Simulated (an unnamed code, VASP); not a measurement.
# Two plane-wave programs on Ti

File INCAR:

```
PREC = Accurate
ENCUT = 600
EDIFF = 1E-7
ISMEAR = -1
SIGMA = 0.15
LREAL = F
LASPH = T
NELM = 60
ALGO = Fast
ISIF = 3
LWAVE = F
LCHARG = F
IBRION = 2
NSW = 80
EDIFFG = -0.001
```

File KPOINTS:

```
Automatic mesh
0
Gamma
  15 15 8
```

POSCAR

```
Ti
1.0
    2.8657446774      0.0000000000      0.0000000000
   -1.4328723387      2.4818076914      0.0000000000
    0.0000000000      0.0000000000      4.5277280831
Ti
2
Direct
    0.3333333333      0.6666666667      0.2500000000
    0.6666666667      0.3333333333      0.7500000000
```

Input for the unnamed code:

```yaml
crystal:
  lattice:
    - [2.8657446774, 0.0, 0.0]
    - [-1.4328723387, 2.4818076914, 0.0]
    - [0.0, 0.0, 4.5277280831]
  atoms:
    - { symbol: Ti, position: [0.3333333333, 0.6666666667, 0.25] }
    - { symbol: Ti, position: [0.6666666667, 0.3333333333, 0.75] }
basis:
  ecutwfc: 420
kpoints:
  mp_grid: { grid: [15, 15, 8] }
hamiltonian:
  xc: lda
  pseudopotentials: { kind: paw, paw: { folder: soft_1 } }
scf:
  occupations: { method: fermi_dirac, width: 0.15 }
output:
  forces: true
  stress: true
  eigenvalues: true
relax:
  adjacent_minimum: "off"
  f_tol: 0.001
  max_steps: 60
  cell: { stress_tol: 0.01 }
```

Alike in both runs: task relaxation of cell and atoms; functional LDA; k mesh 15 × 15 × 8; occupations fermi-dirac, width 0.15 eV; no spin polarisation.

|  | VASP | unnamed code |
| --- | --- | --- |
| version | VASP 6.6.1 | unnamed code |
| potentials or method | VASP PAW LDA potentials, release 64 (Ti_sv) | scalar-relativistic, plane waves, PAW |
| plane-wave cutoff (eV) | 600 | 420 |
| valence electrons in the cell | 24 | 24 |

|  | VASP | unnamed code | unnamed code less VASP |
| --- | --- | --- | --- |
| gap on the k mesh at the Fermi level, each at its own relaxed structure (eV) | none | none | - |
| relaxed volume (Å³/atom) | 16.13 | 16.15 | +0.023 |
| relaxed length of the cell vector where the two differ most in proportion (Å) | 2.863 | 2.865 | +0.0017 |

The unnamed code warns that its potentials were made for another functional, while VASP's fit it. LDA's correlation is that of Perdew and Zunger in VASP and of Perdew and Wang (1992) in the unnamed code. A gap of «none» marks a metal or a gap that the smearing closes.

Cost of the runs:

|  | unnamed code | VASP |
| --- | --- | --- |
| wall time | 2.7 s | not given |
| run on | 4 threads | 1 core |
| processor | AMD EPYC 9R45 (Zen 5) | Intel Xeon Platinum 8175M (Skylake/Cascade Lake) |
| launch command | `dft run input.yaml --threads 4 --pin off --max-ram 10240MiB --backend cpu --events-out ev --progress --plain --runs-dir out` | `mpirun -np 1 vasp_std > vasp.out` |

Each run was timed once on a shared host, so it is rough. The unnamed code's time covers its whole relaxation, of 6 steps. The unnamed code was a development build.
